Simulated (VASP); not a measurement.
Wanted: the native input for a VASP 6.6.1 run.

```
Task                   : single point
Functional             : r2SCAN
Potentials or basis    : VASP PAW PBE potentials, release 64 (Mg, Zn, P)
Cutoff                 : 660 eV
k mesh                 : 8 × 8 × 4
Occupations            : fermi-dirac, width 0.1 eV
Spin                   : no spin polarisation
Dipole correction      : no
Further INCAR settings : ALGO = Normal; EDIFF = 1e-06; NBANDS = 42
```

MgZn4P3:

```
Mg Zn P
1.0
     3.87156    0.00000    0.00000
     0.00000    3.87156    0.00000
     0.00000    0.00000    9.44328
Mg Zn P
1 4 3
Cartesian
  0.0000 0.0000 4.7216
  0.0000 1.9358 1.6379
  1.9358 0.0000 1.6379
  0.0000 1.9358 7.8053
  1.9358 0.0000 7.8053
  1.9358 1.9358 3.0918
  1.9358 1.9358 6.3515
  0.0000 0.0000 0.0000
```

The input as run:

POSCAR

```
MgZn4P3
1.0
    3.8715558946      0.0000000000      0.0000000000
    0.0000000000      3.8715558946      0.0000000000
    0.0000000000      0.0000000000      9.4432831928
Mg Zn P
1 4 3
Direct
    0.0000000000      0.0000000000      0.5000000000
    0.0000000000      0.5000000000      0.1734508472
    0.5000000000      0.0000000000      0.1734508472
    0.0000000000      0.5000000000      0.8265491528
    0.5000000000      0.0000000000      0.8265491528
    0.5000000000      0.5000000000      0.3274067443
    0.5000000000      0.5000000000      0.6725932557
    0.0000000000      0.0000000000      0.0000000000
```

INCAR.step1

```
PREC     = Accurate       # precision mode
ENCUT    = 660            # plane-wave cutoff, eV
ISMEAR   = -1             # smearing method
SIGMA    = 0.1            # smearing width, eV
LREAL    = F              # projectors in reciprocal space
LASPH    = T              # aspherical terms in the spheres
NELM     = 120            # most SCF steps
NBANDS   = 42             # bands
GGA      = PE             # functional
ALGO     = Normal         # electronic algorithm
EDIFF    = 1E-5           # SCF threshold, eV
LWAVE    = T              # write WAVECAR
LCHARG   = F              # write CHGCAR
GGA_COMPAT= F
```

INCAR.step2

```
PREC     = Accurate       # precision mode
ENCUT    = 660            # plane-wave cutoff, eV
EDIFF    = 1E-6           # SCF threshold, eV
ISMEAR   = -1             # smearing method
SIGMA    = 0.1            # smearing width, eV
LREAL    = F              # projectors in reciprocal space
LASPH    = T              # aspherical terms in the spheres
NELM     = 120            # most SCF steps
ALGO     = Normal         # electronic algorithm
ISIF     = 2              # what is computed and relaxed
LWAVE    = F              # write WAVECAR
LCHARG   = F              # write CHGCAR
METAGGA  = R2SCAN         # meta-GGA
LMIXTAU  = T            
NBANDS   = 42             # bands
ISTART   = 1            
GGA_COMPAT= F
```

KPOINTS

```
regular mesh
0
Gamma
  8 8 4
```

Potentials or basis: VASP PAW PBE potentials, release 64 (Mg, Zn, P).

Launch:

```sh
$ cat potpaw_PBE.64/Mg/POTCAR potpaw_PBE.64/Zn/POTCAR potpaw_PBE.64/P/POTCAR > POTCAR
$ cp INCAR.step1 INCAR
$ mpirun -np 1 vasp_std > vasp.out
$ cp INCAR.step2 INCAR
$ mpirun -np 1 vasp_std > vasp.out
```

It gave:

```
Pressure               : 0.0 GPa
Largest force          : 0.025 eV/Å
Band gap on the k mesh : zero (an odd number of electrons rules out a gap without spin polarisation)
```

Caveat: the PAW data sets were made with another functional, which shifts forces and pressure a little.

Run time: 28 min on 1 thread of Intel Xeon 8259CL, with other jobs on the host, peak memory 0.53 GiB.
